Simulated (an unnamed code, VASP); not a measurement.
Two plane-wave programs on Ga5As2P3

File INCAR:

```
PREC = Accurate
ENCUT = 600
EDIFF = 1E-6
ISMEAR = 0
SIGMA = 0.1
LREAL = F
LASPH = T
NELM = 80
ALGO = Normal
ISIF = 3
LWAVE = F
LCHARG = F
GGA = PE
IBRION = 2
NSW = 80
EDIFFG = -0.025
KPAR = 4
```

Contents of KPOINTS:

```
regular mesh
0
Gamma
  4 4 4
```

POSCAR

```
Ga5As2P3
1.0
   -0.0204480000     -3.8380429275     -0.0667047589
    3.9843237930      0.0204480000     -0.0471460803
   -2.1488624329      2.1449710944     13.5250267324
Ga P As
5 3 2
Direct
    0.8958733491      0.9262901433      0.7907123926
    0.2848223284      0.3154400863      0.5970171700
    0.6853427096      0.7128488517      0.4073999382
    0.0693971116      0.1204602452      0.2036568815
    0.5226285499      0.4594415243      0.0021402493
    0.2933996496      0.7669808434      0.4957342871
    0.6294302988      0.1510751114      0.3071960910
    0.8463190698      0.2978728096      0.6794657064
    0.0441701156      0.5478682016      0.1138917522
    0.4786168175      0.9517221832      0.9027855316
```

Input for the unnamed code:

```yaml
crystal:
  lattice:
    - [-0.020448, -3.8380429275, -0.0667047589]
    - [3.984323793, 0.020448, -0.0471460803]
    - [-2.1488624329, 2.1449710944, 13.5250267324]
  atoms:
    - { symbol: Ga, position: [0.8958733491, 0.9262901433, 0.7907123926] }
    - { symbol: Ga, position: [0.2848223284, 0.3154400863, 0.59701717] }
    - { symbol: Ga, position: [0.6853427096, 0.7128488517, 0.4073999382] }
    - { symbol: Ga, position: [0.0693971116, 0.1204602452, 0.2036568815] }
    - { symbol: Ga, position: [0.5226285499, 0.4594415243, 0.0021402493] }
    - { symbol: P, position: [0.2933996496, 0.7669808434, 0.4957342871] }
    - { symbol: P, position: [0.6294302988, 0.1510751114, 0.307196091] }
    - { symbol: P, position: [0.8463190698, 0.2978728096, 0.6794657064] }
    - { symbol: As, position: [0.0441701156, 0.5478682016, 0.1138917522] }
    - { symbol: As, position: [0.4786168175, 0.9517221832, 0.9027855316] }
basis:
  ecutwfc: 420
kpoints:
  mp_grid: { grid: [4, 4, 4] }
hamiltonian:
  xc: pbe
scf:
  occupations: { method: gaussian, width: 0.1 }
  lower_state_search: "off"
output:
  forces: true
  stress: true
  eigenvalues: true
relax:
  adjacent_minimum: "off"
  f_tol: 0.025
  max_steps: 60
  cell: { stress_tol: 0.25 }
```

Change from the starting cell: cell x1, atoms moved at random (sigma 0.1 Å) and cell strained at random (1.5 %), then relaxed without symmetry.

Alike in both runs: task relaxation of cell and atoms; functional PBE; k mesh 4 × 4 × 4; occupations gaussian, width 0.1 eV; no spin polarisation.

```csv
,VASP,unnamed code
version,VASP 6.6.1,unnamed code
potentials or method,"VASP PAW PBE potentials, release 64 (Ga_d, P, As)","scalar-relativistic, plane waves, PAW"
plane-wave cutoff (eV),600,420
valence electrons in the cell,90,110
```

The unnamed code gave:

* gap on the k mesh at the Fermi level, each at its own relaxed structure (eV): 0.93
* relaxed volume (Å³/atom): 21.98
* relaxed length of the cell vector where the two differ most in proportion (Å): 3.981

Question: What did VASP give for the same quantities?

Answer: gap on the k mesh at the Fermi level, each at its own relaxed structure (eV): 0.93; relaxed volume (Å³/atom): 22.00; relaxed length of the cell vector where the two differ most in proportion (Å): 3.984.

VASP's potentials hold 90 valence electrons a cell and the unnamed code's 110, so a difference there can come from the potentials and not from the codes.

How long it took:

- unnamed code: 137 s of wall time on 4 threads of an Intel Xeon at 2.5 GHz (Skylake/Cascade Lake), started by `dft run input.yaml --threads 4 --pin off --max-ram 8192MiB --backend cpu --events-out ev --progress --plain --runs-dir out`.

Each run was timed once on a host shared with other jobs, which can slow it. The unnamed code's time covers its whole relaxation, of 6 steps. The unnamed code was a development build. These times show the scale of the cost.
